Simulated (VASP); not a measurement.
Sb: relaxation of cell and atoms with PBEsol

Sb:

```xyz
2
Lattice="2.1542 1.2437 3.7580 -2.1542 1.2437 3.7580 0.0000 -2.4875 3.7580" Properties=species:S:1:pos:R:3 pbc="T T T"
Sb    0.0000    0.0000    8.6416
Sb    0.0000    0.0000    2.6324
```

| Quantity | Value |
| --- | --- |
| Program | VASP 6.6.1 |
| Task | relaxation of cell and atoms |
| Functional | PBEsol |
| Potentials or basis | VASP PAW PBE potentials, release 64 (Sb) |
| Cutoff | 600 eV |
| k mesh | 8 × 8 × 8 |
| Occupations | fermi-dirac, width 0.05 eV |
| Spin | no spin polarisation |
| Target pressure | 10 GPa |
| Dipole correction | no |
| Further INCAR settings | ALGO = Normal; EDIFF = 1e-06; IBRION = 2; EDIFFG = -0.005; NSW = 80; ISIF = 3 |

The relaxed volume is 25.42 Å³/atom. The relaxed cell is a = 4.078 Å, b = 4.078 Å, c = 4.078 Å, α = 62.70°, β = 62.70°, γ = 62.70°. The space group after relaxing (to 0.1 Å) is R-3m (No. 166), the energy change on relaxing (the run minimises the enthalpy) is +122.2 meV/atom and the ionic steps are 26. The pressure after relaxing is 10.0 GPa, the largest force after relaxing is 0.004 eV/Å and the band gap on the k mesh is zero (bands 5 and 6 overlap by 1.40 eV).

Forces on the atoms (eV/Å):
```
Sb   0.000  0.000  0.004
Sb   0.000  0.000 -0.004
```

The path:
| step | energy change (eV) | largest force (eV/Å) | pressure (GPa) | volume (Å³) |
| --- | --- | --- | --- | --- |
| 1 | 0.0000 | 0.1571 | 0.20 | 60.41 |
| 2 | 1.0971 | 2.1243 | 30.90 | 45.66 |
| 3 | 0.1897 | 0.8901 | 9.72 | 53.42 |
| 4 | 0.2025 | 0.9162 | 10.12 | 53.21 |
| 5 | 0.2001 | 0.5090 | 10.38 | 52.26 |
| 6 | 0.2383 | 0.1897 | 11.13 | 51.17 |
| 7 | 0.2586 | 0.1435 | 11.45 | 50.80 |
| 8 | 0.2818 | 0.1129 | 11.87 | 50.41 |
| 9 | 0.1360 | 0.0601 | 6.70 | 52.93 |
| 10 | 0.2194 | 0.0365 | 9.87 | 51.32 |
| 11 | 0.2205 | 0.0380 | 9.89 | 51.30 |
| 12 | 0.2223 | 0.0325 | 9.93 | 51.26 |
| 13 | 0.2283 | 0.0201 | 9.99 | 51.15 |
| 14 | 0.2425 | 0.0155 | 10.16 | 50.91 |
| 15 | 0.2748 | 0.0433 | 10.93 | 50.39 |
| 16 | 0.2480 | 0.0291 | 10.27 | 50.81 |
| 17 | 0.2600 | 0.0062 | 10.55 | 50.60 |
| 18 | 0.2557 | 0.0007 | 10.40 | 50.67 |
| 19 | 0.2468 | 0.0114 | 10.07 | 50.81 |
| 20 | 0.2466 | 0.0117 | 10.07 | 50.81 |
| 21 | 0.2461 | 0.0105 | 10.06 | 50.82 |
| 22 | 0.2448 | 0.0068 | 10.01 | 50.84 |
| 23 | 0.2441 | 0.0050 | 10.00 | 50.85 |
| 24 | 0.2440 | 0.0047 | 10.00 | 50.85 |
| 25 | 0.2441 | 0.0045 | 9.99 | 50.85 |
| 26 | 0.2445 | 0.0036 | 10.00 | 50.84 |

Final structure:
```xyz
2
Lattice="2.1217 1.2250 3.2605 -2.1217 1.2250 3.2605 0.0000 -2.4499 3.2605" Properties=species:S:1:pos:R:3 pbc="T T T"
Sb    0.0000    0.0000    7.3350
Sb    0.0000    0.0000    2.4466
```

Levels at points of the mesh, in eV from the Fermi level:
| k point | band 2 | band 3 | band 4 | band 5 | band 6 | band 7 | band 8 | band 9 |
| --- | --- | --- | --- | --- | --- | --- | --- | --- |
| (0.00, 0.00, 0.00) | -3.55 | -2.19 | -2.19 | -1.41 | 3.51 | 3.78 | 3.78 | 4.30 |
| (0.50, 0.00, 0.00) | -10.66 | -0.83 | -0.81 | -0.59 | -0.58 | 0.68 | 0.69 | 8.73 |
| (0.50, 0.50, 0.00) | -7.36 | -6.77 | -4.56 | -4.00 | 1.53 | 6.10 | 6.29 | 8.87 |
| (0.50, 0.50, 0.50) | -10.38 | -1.11 | -1.11 | -1.10 | -1.10 | -0.04 | -0.02 | 9.65 |

Run time: 4.2 min on 1 thread of AMD EPYC 9R45 96-Core Processor (Zen 5) (shared host), peak memory 0.2 GiB.

Caveat: the cell is relaxed towards a set pressure, so the run minimises the enthalpy, not the energy; the volume moved by over 15 % at a fixed basis, so the end points are rough; the PAW data sets were made with another functional, which shifts forces and pressure a little; spin-orbit coupling is left out, which moves the levels of the heavy elements.
